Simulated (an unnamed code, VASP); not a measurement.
# Two plane-wave programs on Ta2N

File INCAR:

```
SYSTEM = Ta2N
ALGO = Normal
EDIFF = 1E-6
ENCUT = 700
GGA = CA
GGA_COMPAT = .False.
ISIF = 2
ISMEAR = 0
LASPH = .True.
LCHARG = .True.
LELF = .True.
LREAL = .False.
LVHAR = .True.
LWAVE = .False.
NBANDS = 22
NELM = 120
PREC = Accurate
SIGMA = 0.15
```

The input KPOINTS:

```
k-points
0
Gamma
  18 18 10
  0 0 0
```

Contents of POSCAR:

```
Ta2N
1.0
    3.0615062761      0.0000000000      0.0000000000
   -1.5307531381      2.6513422089      0.0000000000
    0.0000000000      0.0000000000      4.6605310040
Ta N
2 1
Direct
    0.6666666667      0.3333333333      0.7466885012
    0.3333333333      0.6666666667      0.2533114988
    0.0000000000      0.0000000000      0.0000000000
```

Input for the unnamed code:

```yaml
crystal:
  lattice:
    - [3.0615062761, 0.0, 0.0]
    - [-1.5307531381, 2.6513422089, 0.0]
    - [0.0, 0.0, 4.660531004]
  atoms:
    - { symbol: Ta, position: [0.6666666667, 0.3333333333, 0.7466885012] }
    - { symbol: Ta, position: [0.3333333333, 0.6666666667, 0.2533114988] }
    - { symbol: "N", position: [0.0, 0.0, 0.0] }
basis:
  ecutwfc: 520.0
kpoints:
  mp_grid: { grid: [18, 18, 10] }
hamiltonian:
  xc: lda
  pseudopotentials: { kind: paw, paw: { folder: soft_1 } }
scf:
  occupations: { method: gaussian, width: 0.15 }
output:
  forces: true
  stress: true
  eigenvalues: true
```

Alike in both runs: task single point; functional LDA; k mesh 18 × 18 × 10; occupations gaussian, width 0.15 eV; no spin polarisation.

```csv
,VASP,unnamed code
version,VASP 6.6.1,unnamed code
potentials or method,"VASP PAW LDA potentials, release 64 (Ta_sv_GW, N)","scalar-relativistic, plane waves, PAW"
plane-wave cutoff (eV),700,520
valence electrons in the cell,31,31
```

VASP gave:

| Item | Value |
| --- | --- |
| gap on the k mesh at the Fermi level (eV) | none |
| pressure (GPa) | 10.3 |
| traceless stress, the component that is largest in VASP (GPa) | 4.43 |
| rms of the force components (eV/Å) | 0.017 |

Estimate the unnamed code's values.

gap on the k mesh at the Fermi level (eV): none; pressure (GPa): 9.2; traceless stress, the component that is largest in VASP (GPa): 4.57; rms of the force components (eV/Å): 0.004.

The unnamed code warns that its potentials were made for another functional, while VASP's fit it. LDA's correlation is that of Perdew and Zunger in VASP and of Perdew and Wang (1992) in the unnamed code. Atom by atom the forces differ by 0.021 eV/Å (rms over components). A gap of «none» marks a metal or a gap that the smearing closes.

Spin-orbit coupling is off throughout.

Run times:

- unnamed code: 13 s of wall time on 2 threads of an Arm Neoverse N1, started by `dft run input.yaml --threads 2 --pin off --max-ram 4096MiB --backend cpu --events-out ev --progress --plain --runs-dir out`.

Each time is that of a single run on a host shared with other jobs, which can slow it. A time includes anything else that the run computed. The unnamed code was a development build. These times show the scale of the cost.
